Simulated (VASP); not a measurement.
Input of a VASP 6.6.1 run:

File INCAR:

```
SYSTEM = Si4C3
PREC = Accurate
ENCUT = 600
EDIFF = 1E-7
ISMEAR = 0
SIGMA = 0.1
LREAL = .False.
LASPH = .True.
NELM = 80
ALGO = Normal
ISIF = 3
LWAVE = .False.
LCHARG = .False.
GGA = PE
IBRION = 2
NSW = 100
EDIFFG = -0.01
```

File KPOINTS:

```
regular mesh
0
Gamma
  8 8 8
  0 0 0
```

File POSCAR:

```
Si4C3
1.0
    4.3629323357      0.0000000000      0.0000000000
    0.0000000000      4.3629323357      0.0000000000
    0.0000000000      0.0000000000      4.3629323357
Si C
4 3
Direct
    0.2508156499      0.7491843501      0.2508156499
    0.7491843501      0.2508156499      0.2508156499
    0.2508156499      0.2508156499      0.7491843501
    0.7491843501      0.7491843501      0.7491843501
    0.0000000000      0.0000000000      0.5000000000
    0.5000000000      0.0000000000      0.0000000000
    0.0000000000      0.5000000000      0.0000000000
```

Potentials or basis: VASP PAW PBE potentials, release 64 (Si, C).

The run is started by

```sh
$ cat potpaw_PBE.64/Si/POTCAR potpaw_PBE.64/C/POTCAR > POTCAR
$ mpirun -np 1 vasp_std > vasp.out
```

(1) Predict the band gap on the k mesh.

(2) Predict the relaxed volume.

(3) What does it give for the relaxed cell?

(4) Estimate the space group after relaxing (to 0.1 Å).

## Answers

(1) zero (bands 14 and 15 overlap by 2.51 eV).

(2) 11.81 Å³/atom.

(3) a = 4.356 Å, b = 4.356 Å, c = 4.356 Å, α = 90.00°, β = 90.00°, γ = 90.00°.

(4) P-43m (No. 215).

Timing: the PBE cell relaxation behind this (7 atoms in its input) took 2.3 min on one MPI rank of Intel Xeon Platinum 8259CL (Skylake/Cascade Lake). The host was shared with other jobs.
